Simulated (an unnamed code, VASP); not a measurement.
One calculation of Te2Pt, two programs

File INCAR:

```
SYSTEM = Te2Pt
PREC     = Accurate       ! precision mode
ENCUT    = 500            ! plane-wave cutoff, eV
EDIFF    = 1E-6           ! SCF threshold, eV
ISMEAR   = -1             ! smearing method
SIGMA    = 0.05           ! smearing width, eV
LREAL    = .False.        ! projectors in reciprocal space
LASPH    = .True.         ! aspherical terms in the spheres
NELM     = 200            ! most SCF steps
ALGO     = Normal         ! electronic algorithm
ISIF     = 2              ! what is computed and relaxed
LWAVE    = .False.        ! write WAVECAR
LCHARG   = .False.        ! write CHGCAR
MAGMOM   = 0 0 0 0 0 0 0 0 0 ! initial moments
LORBIT   = 11             ! projections on sites
LSORBIT  = .True.         ! spin-orbit coupling
GGA_COMPAT= .False.      
LORBMOM  = .True.       
LMAXMIX  = 4              ! l up to which the mixer works
GGA      = PE             ! functional
NBANDS   = 35             ! bands
```

The input KPOINTS:

```
regular mesh
0
Gamma
  10 10 7
  0 0 0
```

POSCAR

```
Te2Pt
1.0
    4.0885153001      0.0000000000      0.0000000000
   -2.0442576501      3.5407581137      0.0000000000
    0.0000000000      0.0000000000      5.3844666464
Te Pt
2 1
Direct
    0.3333333333      0.6666666667      0.2532736247
    0.6666666667      0.3333333333      0.7467263753
    0.0000000000      0.0000000000      0.0000000000
```

Input for the unnamed code:

```yaml
crystal:
  lattice:
    - [4.0885153001, 0.0, 0.0]
    - [-2.0442576501, 3.5407581137, 0.0]
    - [0.0, 0.0, 5.3844666464]
  atoms:
    - { symbol: Te, position: [0.3333333333, 0.6666666667, 0.2532736247] }
    - { symbol: Te, position: [0.6666666667, 0.3333333333, 0.7467263753] }
    - { symbol: Pt, position: [0.0, 0.0, 0.0] }
kpoints:
  mp_grid: { grid: [10, 10, 7] }
  band_path:
    path:
      - [0.0, 0.0, 0.0]
      - [0.5, 0.0, 0.0]
      - [0.3333333333, 0.3333333333, 0.0]
      - [0.0, 0.0, 0.0]
      - [0.0, 0.0, 0.5]
      - [0.5, 0.0, 0.5]
      - [0.3333333333, 0.3333333333, 0.5]
      - [0.0, 0.0, 0.5]
      - [0.5, 0.0, 0.5]
    npoints: 8
scf:
  occupations: { method: fermi_dirac, width: 0.05 }
hamiltonian:
  xc: pbe
  pseudopotentials: { kind: all_electron, lapw: { basis_error: 0.0005 } }
output:
  forces: true
  stress: true
  eigenvalues: true
magnetization:
  noncollinear: true
  spin_orbit: true
```

Alike in both runs: task single point; functional PBE; k mesh 10 × 10 × 7; occupations fermi-dirac, width 0.05 eV; non-collinear spin, spin-orbit coupling.

```csv
,VASP,unnamed code
version,VASP 6.6.1,unnamed code
potentials or method,"VASP PAW PBE potentials, release 64 (Te, Pt), cutoff 500 eV",all-electron LAPW
```

|  | VASP | unnamed code | unnamed code less VASP |
| --- | --- | --- | --- |
| pressure (GPa) | 0.1 | 0.2 | +0.10 |
| traceless stress, the component that is largest in VASP (GPa) | 0.14 | 0.15 | +0.015 |
| rms of the force components (eV/Å) | 0.007 | 0.003 | -0.0039 |

Atom by atom the forces differ by 0.004 eV/Å (rms over components). The unnamed code ran all-electron here, and VASP with PAW potentials.

Cost of the runs:

- unnamed code: 5.9 min of wall time on 1 thread of an AMD EPYC 9R45 (Zen 5), started by `dft run input.yaml --threads 1 --pin off --max-ram 3072MiB --backend cpu --events-out ev --progress --plain --runs-dir out`.

Each run was timed once on a host shared with other jobs, which can slow it. A time includes anything else that the run computed. The unnamed code was a development build.
